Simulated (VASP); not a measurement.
# MgSe (P6_3mc) in VASP: further runs

The runs below take MgSe through single point, with PBE.

All numbers are computed with VASP 6.6.1; they aren't measurements. Logs are shortened: lines on timing, memory, paths and dates and some standing lists are left out, and cuts for length are marked.

## 1. The cell of the first run

The structure is hexagonal, space group P6_3mc (No. 186). Conventional cell: a = 4.135 Å, b = 4.135 Å, c = 6.678 Å, α = 90.00°, β = 90.00°, γ = 120.00°. Mg (site symmetry 3m) has 4 Se at 2.52 to 2.53 Å within 3.3 Å. Within 3.3 Å of Se (site symmetry 3m) lie 4 Mg at 2.52 to 2.53 Å.

## 2. Single point, PBE (24.72 Å³/atom)

INCAR

```
ALGO     = Normal         # electronic algorithm
EDIFF    = 1E-6           # SCF threshold, eV
ENCUT    = 600            # plane-wave cutoff, eV
GGA      = PE             # functional
GGA_COMPAT= False        
ISIF     = 2              # what is computed and relaxed
ISMEAR   = -1             # smearing method
LASPH    = True           # aspherical terms in the spheres
LCHARG   = True           # write CHGCAR
LELF     = True           # ELF
LREAL    = False          # projectors in reciprocal space
LVHAR    = True         
LWAVE    = False          # write WAVECAR
NBANDS   = 16             # bands
NELM     = 120            # most SCF steps
PREC     = Accurate       # precision mode
SIGMA    = 0.01           # smearing width, eV
```

KPOINTS

```
k-points
0
Gamma
  7 7 4
```

POSCAR

```
MgSe
1.0
    4.1352906406      0.0000000000      0.0000000000
   -2.0676453203      3.5812667468      0.0000000000
    0.0000000000      0.0000000000      6.6775620933
Mg Se
2 2
Direct
    0.6666666667      0.3333333333      0.4983122400
    0.3333333333      0.6666666667      0.9983122400
    0.6666666667      0.3333333333      0.8766877600
    0.3333333333      0.6666666667      0.3766877600
```

Potentials or basis: VASP PAW PBE potentials, release 64 (Mg, Se).

Run with:

```sh
cat potpaw_PBE.64/Mg/POTCAR potpaw_PBE.64/Se/POTCAR > POTCAR
mpirun -np 1 vasp_std > vasp.out
```

OUTCAR:

```text
EDIFF = 1E-6
   ENCUT = 600
   GGA = PE
   ISIF = 2
   ISMEAR = -1
   LASPH = True
   LREAL = False
   NELM = 120
   PREC = Accurate

 ion  position               nearest neighbor table
   1  0.667  0.333  0.498-   4 2.52   4 2.52   4 2.52   3 2.53
   2  0.333  0.667  0.998-   3 2.52   3 2.52   3 2.52   4 2.53
   3  0.667  0.333  0.877-   2 2.52   2 2.52   2 2.52   1 2.53
   4  0.333  0.667  0.377-   1 2.52   1 2.52   1 2.52   2 2.53

  LATTYP: Found a hexagonal cell.
 ALAT       =     4.1352906406
 C/A-ratio  =     1.6147745524

  Lattice vectors:

 A1 = (   4.1352906406,   0.0000000000,   0.0000000000)
 A2 = (  -2.0676453203,   3.5812667468,   0.0000000000)
 A3 = (   0.0000000000,   0.0000000000,   6.6775620933)

Analysis of symmetry for initial positions (statically):
=====================================================================
 Subroutine PRICEL returns:
 Original cell was already a primitive cell.

 Routine SETGRP: Setting up the symmetry group for a
 hexagonal supercell.

 Subroutine GETGRP returns: Found 12 space group operations
 (whereof  6 operations were pure point group operations)
 out of a pool of 24 trial point group operations.

The static configuration has the point symmetry C_3v.
 The point group associated with its full space group is C_6v.

Analysis of symmetry for dynamics (positions and initial velocities):
=====================================================================
 Subroutine PRICEL returns:
 Original cell was already a primitive cell.

 Routine SETGRP: Setting up the symmetry group for a
 hexagonal supercell.

 Subroutine GETGRP returns: Found 12 space group operations
 (whereof  6 operations were pure point group operations)
 out of a pool of 24 trial point group operations.

The dynamic configuration has the point symmetry C_3v.
 The point group associated with its full space group is C_6v.

 Subroutine INISYM returns: Found 12 space group operations
 (whereof  6 operations are pure point group operations),
 and found     1 'primitive' translations

----------------------------------------------------------------------------------------

                                     Primitive cell

  volume of cell :      98.8919
[... 89 lines left out ...]
   LASPH  =      T    aspherical Exc in radial PAW
   ENCUT  =  600.0 eV  44.10 Ry    6.64 a.u.   8.26  8.26 13.34*2*pi/ulx,y,z
   NELM   =    120;   NELMIN=  2; NELMDL= -5     # of ELM steps
   EDIFF  = 0.1E-05   stopping-criterion for ELM
   LREAL  =      F    real-space projection
   EDIFFG = 0.1E-04   stopping-criterion for IOM
   NSW    =      0    number of steps for IOM
   IBRION =     -1    ionic relax: 0-MD 1-quasi-New 2-CG
   NFREE  =      0    steps in history (QN), initial steepest desc. (CG)
   ISIF   =      2    stress and relaxation
   ISYM   =      2    0-nonsym 1-usesym 2-fastsym
   POTIM  = 0.5000    time-step for ionic-motion
   TEBEG  =    0.0;   TEEND  =   0.0 temperature during run
   PSTRESS=    0.0 pullay stress
   NELECT =      16.0000    total number of electrons
   NUPDOWN=      -1.0000    fix difference up-down
   EMIN   =  10.00;   EMAX   =-10.00  energy-range for DOS
   EFERMI =   0.00;   METHOD = LEGACY
   ISMEAR =    -1;   SIGMA  =   0.01  broadening in eV -4-tet -1-fermi 0-gaus
   EFERMI_NEDOS =   21; number of points for ismear=-14 and -15
   IALGO  =     38    algorithm
   IMIX   =      4    mixing-type and parameters
     AMIX     =   0.40;   BMIX     =  1.00
     AMIX_MAG =   1.60;   BMIX_MAG =  1.00
  volume/ion in A,a.u.               =      24.72       166.84
  Fermi-wavevector in a.u.,A,eV,Ry     =   0.892061  1.685751 10.827150  0.795773
  Thomas-Fermi vector in A             =   2.013962
   LORBIT       =      0    0 simple, 1 ext, 2 COOP (PROOUT), +10 PAW based schemes
   GGA     = PE    functional components
   LHFCALC =     F    Hartree Fock is set to
   AEXX    =    0.0000 exact exchange contribution
   IVDW    =     0    specifies the selected vdW correction
   LEPSILON=     F    determine dielectric tensor
   LRPA    =     F    only Hartree local field effects (RPA)
 non-spin polarized calculation
  energy-cutoff  :      600.00
  volume of cell :       98.89
 maximum number of plane-waves:      3321
 NGX is ok and might be reduce to    36
   NGX = 17   NGY = 17   NGZ = 27

 number of electron      16.0000001 magnetization

 Free energy of the ion-electron system (eV)
  ---------------------------------------------------
  ext. energy  EPLUGINS =         0.00000000
  ---------------------------------------------------
  free energy    TOTEN  =       -14.94492822 eV

  energy without entropy =      -14.94492822  energy(sigma->0) =      -14.94492822

 E-fermi :   1.3287     XC(G=0):  -8.4083

 val. band max:        1.1075931299   @ k =   0.0000   0.0000   0.0000
 cond. band min:       4.0443209410   @ k =   0.0000   0.0000   0.0000
 fundamental gap:      2.9367278111
 Fermi energy:         1.3286625005

 k-point     1 :       0.0000    0.0000    0.0000
  band No.  band energies     occupation
      1     -10.7739      2.00000
      2     -10.1043      2.00000
      3      -2.3766      2.00000
      4       0.5715      2.00000
      5       0.5715      2.00000
      6       1.0417      2.00000
[... 433 lines left out ...]
      3      -1.9581      2.00000
      4      -1.9581      2.00000
      5      -0.8636      2.00000
      6      -0.8636      2.00000
[... 8 lines left out ...]
     15       9.6679      0.00000
     16       9.6679      0.00000

------------------------ aborting loop because EDIFF is reached ----------------------------------------

  FORCE on cell =-STRESS in cart. coord.  units (eV):
  Direction    XX          YY          ZZ          XY          YZ          ZX
  --------------------------------------------------------------------------------------
  -------------------------------------------------------------------------------------
  Total        2.8364837      2.8364837      2.7856395      0.0000000      0.0000000      0.0000000
  in kB       45.9547310     45.9547310     45.1309886      0.0000000      0.0000000      0.0000000
  external PRESSURE =      45.6801502 kB  Pullay stress =       0.0000000 kB

 VOLUME and BASIS-vectors are now :
 -----------------------------------------------------------------------------
  energy-cutoff  :      600.00
  volume of cell :       98.89
      direct lattice vectors                 reciprocal lattice vectors
     4.135290641  0.000000000  0.000000000     0.241820971  0.139615403  0.000000000
    -2.067645320  3.581266747  0.000000000     0.000000000  0.279230806  0.000000000
     0.000000000  0.000000000  6.677562093     0.000000000  0.000000000  0.149755253

 POSITION                                       TOTAL-FORCE (eV/Angst)
 -----------------------------------------------------------------------------------
      2.06765      1.19376      3.32751        -0.000000      0.000000     -0.017946
     -0.00000      2.38751      6.66629         0.000000      0.000000     -0.017946
      2.06765      1.19376      5.85414         0.000000      0.000000      0.017946
     -0.00000      2.38751      2.51536        -0.000000      0.000000      0.017946
 -----------------------------------------------------------------------------------
    total drift:                               -0.000000      0.000000     -0.000821

  FREE ENERGIE OF THE ION-ELECTRON SYSTEM (eV)
  ---------------------------------------------------
  free  energy   TOTEN  =       -14.9449282156 eV

  energy  without entropy=      -14.9449282156  energy(sigma->0) =      -14.94492822
```

OSZICAR:

```text
N       E                     dE             d eps       ncg     rms          rms(c)
DAV:   1     0.668421078203E+02    0.66842E+02   -0.62161E+03   768   0.892E+02
DAV:   2    -0.961672109806E+01   -0.76459E+02   -0.69809E+02  1096   0.135E+02
DAV:   3    -0.155589769534E+02   -0.59423E+01   -0.59211E+01  1024   0.411E+01
DAV:   4    -0.156171816617E+02   -0.58205E-01   -0.58202E-01   888   0.491E+00
DAV:   5    -0.156177555795E+02   -0.57392E-03   -0.57390E-03  1056   0.496E-01    0.434E+00
DAV:   6    -0.150037930548E+02    0.61396E+00   -0.78312E-01   856   0.392E+00    0.272E+00
DAV:   7    -0.149340043250E+02    0.69789E-01   -0.37283E-01  1000   0.271E+00    0.143E+00
DAV:   8    -0.149449776196E+02   -0.10973E-01   -0.17802E-02   832   0.800E-01    0.426E-01
DAV:   9    -0.149445928275E+02    0.38479E-03   -0.45808E-04  1032   0.131E-01    0.214E-01
DAV:  10    -0.149449450206E+02   -0.35219E-03   -0.12318E-03   832   0.157E-01    0.652E-02
DAV:  11    -0.149449232227E+02    0.21798E-04   -0.12377E-04   944   0.537E-02    0.305E-02
DAV:  12    -0.149449282454E+02   -0.50227E-05   -0.23542E-05   888   0.230E-02    0.871E-03
DAV:  13    -0.149449282156E+02    0.29807E-07   -0.40712E-07   800   0.341E-03
   1 F= -.14944928E+02 E0= -.14944928E+02  d E =-.593663E-12
```

stdout:

```text
POSCAR found type information on POSCAR MgSe
 POSCAR found :  2 types and       4 ions
 scaLAPACK will be used
 LDA part: xc-table for (Slater+PW92), standard interpolation
 POSCAR, INCAR and KPOINTS ok, starting setup
 FFT: planning ... GRIDC
 FFT: planning ... GRID_SOFT
 FFT: planning ... GRID
 WAVECAR not read
 entering main loop
```

It took 24 s on 1 thread of Intel Xeon 6975P-C (Granite Rapids), shared host; peak memory 0.26 GiB.

Results:

| Quantity | Value |
| --- | --- |
| Free energy | -14.9449 eV |
| Pressure | 4.6 GPa |
| Largest force | 0.018 eV/Å |
| Band gap on the k mesh | 2.94 eV |

Forces on the atoms (eV/Å):
```
Mg   0.000  0.000 -0.018
Mg   0.000  0.000 -0.018
Se   0.000  0.000  0.018
Se   0.000  0.000  0.018
```

Caveat: the cell stands under pressure.

## 3. Single point, PBE (25.78 Å³/atom)

This run uses another cell than the first one, of 25.78 Å³/atom.

INCAR

```
SYSTEM = MgSe
  PREC = Accurate
  ENCUT = 600
  EDIFF = 1E-6
  ISMEAR = -1
  SIGMA = 0.01
  LREAL = .FALSE.
  LASPH = .TRUE.
  NELM = 120
  ALGO = Normal
  ISIF = 2
  LWAVE = .FALSE.
  LCHARG = .FALSE.
  GGA = PE
  NBANDS = 16
  GGA_COMPAT = .FALSE.
```

KPOINTS

```
Automatic mesh
0
G
  7 7 4
  0 0 0
```

POSCAR

```
MgSe
1.0
    4.1931343649      0.0000000000      0.0000000000
   -2.0965671825      3.6313608815      0.0000000000
    0.0000000000      0.0000000000      6.7709666674
Mg Se
2 2
Direct
    0.6666666667      0.3333333333      0.4983122400
    0.3333333333      0.6666666667      0.9983122400
    0.6666666667      0.3333333333      0.8766877600
    0.3333333333      0.6666666667      0.3766877600
```

Potentials or basis: VASP PAW PBE potentials, release 64 (Mg, Se).

Run with:

```sh
cat potpaw_PBE.64/Mg/POTCAR potpaw_PBE.64/Se/POTCAR > POTCAR
mpirun -np 1 vasp_std > vasp.out
```

Run time: 22 s. Hardware: 1 thread of Intel Xeon 6975P-C (Granite Rapids), shared host; peak memory 0.25 GiB.

It converged, with:

| Item | Value |
| --- | --- |
| Free energy | -15.0316 eV |
| Pressure | 2.1 GPa |
| Largest force | 0.013 eV/Å |
| Band gap on the k mesh | 2.75 eV |

Forces in eV/Å, atoms in the order of the input:
```
Mg   0.000  0.000 -0.013
Mg   0.000  0.000 -0.013
Se   0.000  0.000  0.013
Se   0.000  0.000  0.013
```

Levels at points of the mesh, in eV from the valence-band top:
```
           k point  band 6  band 7  band 8  band 9  band 10  band 11
(0.00, 0.00, 0.00)   -0.06   -0.06    0.00    2.75     3.98     6.84
(0.00, 0.00, 0.50)   -0.30   -0.30   -0.30    4.26     4.26     7.03
```

## 4. Single point, PBE (26.56 Å³/atom)

This run uses another cell than the first one, of 26.56 Å³/atom.

INCAR

```
SYSTEM = MgSe
PREC = Accurate
ENCUT = 600
EDIFF = 1E-6
ISMEAR = -1
SIGMA = 0.01
LREAL = .FALSE.
LASPH = .TRUE.
NELM = 120
ALGO = Normal
ISIF = 2
LWAVE = .FALSE.
LCHARG = .TRUE.
GGA = PE
LELF = .TRUE.
LVHAR = .TRUE.
NBANDS = 16
GGA_COMPAT = .FALSE.
```

KPOINTS is that of step 3.

POSCAR

```
MgSe
1.0
    4.2354921244      0.0000000000      0.0000000000
   -2.1177460622      3.6680437772      0.0000000000
    0.0000000000      0.0000000000      6.8393648995
Mg Se
2 2
Direct
    0.6666666667      0.3333333333      0.4983122400
    0.3333333333      0.6666666667      0.9983122400
    0.6666666667      0.3333333333      0.8766877600
    0.3333333333      0.6666666667      0.3766877600
```

Run with:

```sh
cat potpaw_PBE.64/Mg/POTCAR potpaw_PBE.64/Se/POTCAR > POTCAR
mpirun -np 1 vasp_std > vasp.out
```

Wall time 26 s (1 thread of Intel Xeon 6975P-C (Granite Rapids), shared host); peak memory 0.26 GiB.

It converged, with:

```
Free energy            : -15.0579 eV
Pressure               : 0.6 GPa
Largest force          : 0.009 eV/Å
Band gap on the k mesh : 2.62 eV
```

Forces on the atoms (eV/Å):
```
Mg   0.000  0.000 -0.009
Mg   0.000  0.000 -0.009
Se   0.000  0.000  0.009
Se   0.000  0.000  0.009
```

Levels at points of the mesh, in eV from the valence-band top:
| k point | band 6 | band 7 | band 8 | band 9 | band 10 | band 11 |
| --- | --- | --- | --- | --- | --- | --- |
| (0.00, 0.00, 0.00) | -0.06 | -0.06 | 0.00 | 2.62 | 3.89 | 6.78 |
| (0.00, 0.00, 0.50) | -0.29 | -0.29 | -0.29 | 4.13 | 4.13 | 6.94 |

## 5. Summary

```csv
cell,gap on the mesh (eV),pressure (GPa),largest force (eV/Å)
"a = 4.135, b = 4.135, c = 6.678 Å, angles 90.0, 90.0, 120.0°, 4 atoms",2.94,4.6,0.02
"a = 4.193, b = 4.193, c = 6.771 Å, angles 90.0, 90.0, 120.0°, 4 atoms",2.75,2.1,0.01
"a = 4.235, b = 4.235, c = 6.839 Å, angles 90.0, 90.0, 120.0°, 4 atoms",2.62,0.6,0.01
```

Alike in all rows: task single point; level PBE; potentials or basis VASP PAW PBE potentials, release 64 (Mg, Se); no spin polarisation; k mesh 7 × 7 × 4; cutoff (eV) 600; smearing fermi-dirac 0.01 eV.

Caveats: the cell stands under pressure (at least some runs).

Total energies depend on the potentials used, so only differences within one code and one set of settings carry meaning.
